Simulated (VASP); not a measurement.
Write the native input for VASP 6.6.1 that does the following.

| Item | Value |
| --- | --- |
| Task | single point |
| Functional | PBEsol |
| Potentials or basis | VASP PAW PBE potentials, release 64 (Al, Fe) |
| Cutoff | 520 eV |
| k mesh | 10 × 10 × 10 |
| Occupations | gaussian, width 0.1 eV |
| Spin | collinear spin, ferromagnetic start |
| Starting moments | [-0.03, -0.03, 2.65, 2.65, 2.65, 2.65] μB |
| Fixed moment | 10 μB |
| Dipole correction | no |
| Further INCAR settings | ALGO = Normal; EDIFF = 1e-06; NBANDS = 32 |

The structure of AlFe2 lies in POSCAR:

```
AlFe2
1.0
    0.0000000000      3.3513150000      3.3513150000
    3.3513150000      0.0000000000      3.3513150000
    3.3513150000      3.3513150000      0.0000000000
Al Fe
2 4
Direct
    0.2500000000      0.2500000000      0.2500000000
    0.0000000000      0.0000000000      0.0000000000
    0.6250000000      0.1250000000      0.6250000000
    0.6250000000      0.6250000000      0.1250000000
    0.1250000000      0.6250000000      0.6250000000
    0.6250000000      0.6250000000      0.6250000000
```

These files were run (other wordings do the same):

INCAR

```
PREC = Accurate
ENCUT = 520
EDIFF = 1E-6
ISMEAR = 0
SIGMA = 0.1
LREAL = F
LASPH = T
NELM = 150
ALGO = Normal
ISIF = 2
LWAVE = F
LCHARG = F
ISPIN = 2
MAGMOM = -0.03 -0.03 2.65 2.65 2.65 2.65
LORBIT = 11
NUPDOWN = 10.0
LMAXMIX = 4
GGA = PS
NBANDS = 32
```

KPOINTS

```
Automatic mesh
0
Gamma
  10 10 10
```

Potentials or basis: VASP PAW PBE potentials, release 64 (Al, Fe).

Run with:

```console
$ cat potpaw_PBE.64/Al/POTCAR potpaw_PBE.64/Fe/POTCAR > POTCAR
$ mpirun -np 1 vasp_std > vasp.out
```

It gave:

| Property | Result |
| --- | --- |
| Pressure | 3.0 GPa |
| Net moment | 10.00 μB per cell |
| Site moments | Al -0.02; Fe +2.45 μB |
| Valence electrons inside the program's atomic spheres | Al 0.74; Fe 7.40 |

Caveat: the cell stands under pressure; the PAW data sets were made with another functional, which shifts forces and pressure a little; the total moment is fixed, so each spin has its own Fermi level and the state may be an excited one.

Wall time 5.5 min on 1 thread of Intel Xeon 8259CL (shared host), peak memory 0.34 GiB.
